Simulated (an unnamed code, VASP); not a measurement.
## SiO2 in VASP and in the unnamed code

```xyz
6
Lattice="4.0673 0.0000 0.0000 0.0000 4.0673 0.0000 0.0000 0.0000 2.4221" Properties=species:S:1:pos:R:3 pbc="T T T"
Si    2.0336    2.0336    1.2110
Si    0.0000    0.0000    0.0000
O     2.8244    2.8244    0.0000
O     0.7908    3.2765    1.2110
O     1.2429    1.2429    0.0000
O     3.2765    0.7908    1.2110
```

Alike in both runs: task single point; functional LDA; k mesh 6 × 6 × 10; occupations gaussian, width 0.05 eV; no spin polarisation.

|  | VASP | unnamed code |
| --- | --- | --- |
| version | VASP 6.6.1 | unnamed code |
| potentials or method | VASP PAW LDA potentials, release 64 (Si, O), cutoff 520 eV | scalar-relativistic, plane waves, PAW |
| valence electrons in the cell | 32 | 32 |

VASP gave:

| Quantity | Value |
| --- | --- |
| gap on the k mesh at the Fermi level (eV) | 8.20 |
| least direct gap on the mesh (eV) | 8.20 |
| rms of the force components (eV/Å) | 0.555 |

Problem. Estimate the unnamed code's values.

Solution. gap on the k mesh at the Fermi level (eV): 8.25; least direct gap on the mesh (eV): 8.25; rms of the force components (eV/Å): 0.514.

LDA's correlation is that of Perdew and Zunger in VASP and of Perdew and Wang (1992) in the unnamed code. Atom by atom the forces differ by 0.041 eV/Å (rms over components).

Cost of the runs:

- unnamed code: 4.1 s of wall time on 2 threads of an Arm Neoverse N1, started by `dft run input.yaml --threads 2 --pin off --max-ram 4096MiB --backend cpu --events-out ev --progress --plain --runs-dir out`.

Each time is that of a single run on a shared host, so it is rough. A time includes anything else that the run computed. The unnamed code was a development build.
